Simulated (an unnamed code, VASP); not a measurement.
**SnTe in VASP and in the unnamed code**

```
Sn Te
1.0
     0.00000    3.11288    3.16319
     3.11288    0.00000    3.16319
     3.11288    3.11288    0.00000
Sn Te
1 1
Cartesian
  0.0000 0.0000 0.0000
  3.1129 3.1129 3.1632
```

Change from the starting cell: strained cell.

Alike in both runs: task relaxation of the atoms; functional PBEsol; k mesh 8 × 8 × 8; occupations gaussian, width 0.01 eV; no spin polarisation.

|  | VASP | unnamed code |
| --- | --- | --- |
| version | VASP 6.6.1 | unnamed code |
| potentials or method | VASP PAW PBE potentials, release 64 (Sn_d, Te) | scalar-relativistic, plane waves, PAW |
| plane-wave cutoff (eV) | 450 | 420 |
| valence electrons in the cell | 20 | 30 |

|  | VASP | unnamed code | unnamed code less VASP |
| --- | --- | --- | --- |
| gap on the k mesh at the Fermi level, each at its own relaxed structure (eV) | 0.22 | 0.22 | -0.001 |

VASP's potentials were made for PBE, not for PBEsol. VASP's potentials hold 20 valence electrons a cell and the unnamed code's 30, so a difference there can come from the potentials and not from the codes. The unnamed code's warnings: stress scf threshold loose.

Neither program's run includes spin-orbit coupling. Noted on VASP's run: the relaxation stopped at its first step, so nothing moved.

How long it took:

- unnamed code: 1.5 s of wall time on 4 threads of an Intel Xeon Platinum 8259CL (Skylake/Cascade Lake), started by `dft run input.yaml --threads 4 --pin off --max-ram 8192MiB --backend cpu --events-out ev --progress --plain --runs-dir out`.

Each time is that of a single run on a host shared with other jobs, which can slow it. The unnamed code's time covers its whole relaxation. The unnamed code was a development build. These times show the scale of the cost.
